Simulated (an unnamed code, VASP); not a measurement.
## TiO2 in VASP and in the unnamed code

Contents of POSCAR:

```
TiO2
1.0
    0.0000000000      2.3968272579      2.3968272579
    2.3968272579      0.0000000000      2.3968272579
    2.3968272579      2.3968272579      0.0000000000
Ti O
1 2
Direct
    0.0000000000      0.0000000000      0.0000000000
    0.2500000000      0.2500000000      0.2500000000
    0.7500000000      0.7500000000      0.7500000000
```

INCAR.step1

```
SYSTEM = TiO2
PREC = Accurate
ENCUT = 1000
EDIFF = 1E-5
ISMEAR = 0
SIGMA = 0.01
LREAL = .FALSE.
LASPH = .TRUE.
NELM = 120
ALGO = Normal
ISIF = 2
LWAVE = .TRUE.
LCHARG = .FALSE.
GGA = PE
NBANDS = 19
GGA_COMPAT = .FALSE.
```

File INCAR.step2:

```
SYSTEM = TiO2
PREC = Accurate
ENCUT = 1000
EDIFF = 1E-6
ISMEAR = 0
SIGMA = 0.01
LREAL = .FALSE.
LASPH = .TRUE.
NELM = 120
ALGO = Normal
ISIF = 2
LWAVE = .FALSE.
LCHARG = .FALSE.
GGA = PE
LHFCALC = .TRUE.
HFSCREEN = 0.2079
PRECFOCK = Normal
ISTART = 1
NBANDS = 19
GGA_COMPAT = .FALSE.
```

The input KPOINTS:

```
regular mesh
0
G
  4 4 4
  0 0 0
```

Input for the unnamed code:

```yaml
crystal:
  lattice:
    - [0.0, 2.3968272579, 2.3968272579]
    - [2.3968272579, 0.0, 2.3968272579]
    - [2.3968272579, 2.3968272579, 0.0]
  atoms:
    - { symbol: Ti, position: [0.0, 0.0, 0.0] }
    - { symbol: O, position: [0.25, 0.25, 0.25] }
    - { symbol: O, position: [0.75, 0.75, 0.75] }
kpoints:
  mp_grid: { grid: [4, 4, 4] }
hamiltonian:
  xc: hse06
scf:
  occupations: { method: fixed }
  n_extra_bands: 4
output:
  forces: true
  stress: true
  eigenvalues: true
```

Alike in both runs: task single point; functional HSE06; k mesh 4 × 4 × 4; no spin polarisation.

|  | VASP | unnamed code |
| --- | --- | --- |
| version | VASP 6.6.1 | unnamed code |
| potentials or method | VASP PAW PBE potentials, release 64 (Ti_sv, O_h) | plane waves, PAW |
| plane-wave cutoff (eV) | 1000 | 420 |
| occupations | gaussian, width 0.01 eV | fixed |
| valence electrons in the cell | 24 | 24 |

```tsv
	VASP	unnamed code	unnamed code less VASP
gap on the k mesh at the Fermi level (eV)	2.61	2.63	+0.025
```

The unnamed code's warnings: stress exchange threshold loose, stress scf threshold loose.

The k mesh is coarse, so the values compare programs but aren't converged.

Cost of the runs:

|  | VASP | unnamed code |
| --- | --- | --- |
| wall time | not given | 5.7 s |
| run on | 1 core | 4 threads |
| processor | Intel Xeon Platinum 8488C (Sapphire Rapids) | Arm Neoverse N1 |
| launch command | `mpirun -np 1 vasp_std > vasp.out` | `dft run input.yaml --threads 4 --pin off --max-ram 3686MiB --backend cpu --events-out ev --progress --plain --runs-dir out` |

Each time is that of a single run on a shared host, so it is rough. A run may also have computed things that aren't shown. The unnamed code was a development build.
